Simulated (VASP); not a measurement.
Set up this calculation in VASP 6.6.1, as the native input.

```
Task                   : single point
Functional             : PBE
Potentials or basis    : VASP PAW PBE potentials, release 64 (Na_pv)
Cutoff                 : 520 eV
k mesh                 : 15 × 15 × 8
Occupations            : gaussian, width 0.15 eV
Spin                   : no spin polarisation
Dipole correction      : no
Further INCAR settings : ALGO = Fast; EDIFF = 1e-06; NBANDS = 14
```

The structure of Na lies in POSCAR:

```
Na
1.0
    3.9553510475      0.0000000000      0.0000000000
   -1.9776755237      3.4254344880      0.0000000000
    0.0000000000      0.0000000000      6.1540000000
Na
2
Direct
    0.3333333333      0.6666666667      0.2500000000
    0.6666666667      0.3333333333      0.7500000000
```

This isn't the form of Na at room conditions, which is bcc.

This cell differs from its parent crystal: strain +0.050 along x and y, +0.000 along z.

These files were run (other wordings do the same):

INCAR

```
PREC     = Accurate       # precision mode
ENCUT    = 520            # plane-wave cutoff, eV
EDIFF    = 1E-6           # SCF threshold, eV
ISMEAR   = 0              # smearing method
SIGMA    = 0.15           # smearing width, eV
LREAL    = False          # projectors in reciprocal space
LASPH    = True           # aspherical terms in the spheres
NELM     = 60             # most SCF steps
ALGO     = Fast           # electronic algorithm
ISIF     = 2              # what is computed and relaxed
LWAVE    = False          # write WAVECAR
LCHARG   = True           # write CHGCAR
GGA      = PE             # functional
LELF     = True           # ELF
LVHAR    = True         
NBANDS   = 14             # bands
```

KPOINTS

```
Automatic mesh
0
Gamma
  15 15 8
```

Potentials or basis: VASP PAW PBE potentials, release 64 (Na_pv).

The run is started by

```console
$ cat potpaw_PBE.64/Na_pv/POTCAR > POTCAR
$ mpirun -np 1 vasp_std > vasp.out
```

Results of the run:

```yaml
Pressure: -0.7 GPa
Band_gap_on_the_k_mesh: zero (bands 7 and 8 overlap by 3.89 eV)
```

Caveat: the cell differs from its parent crystal (strain +0.050 along x and y, +0.000 along z).

Wall time 2.5 min on 1 thread of Oxide Virtual Turin-like Processor, with other jobs on the host, peak memory 0.23 GiB.
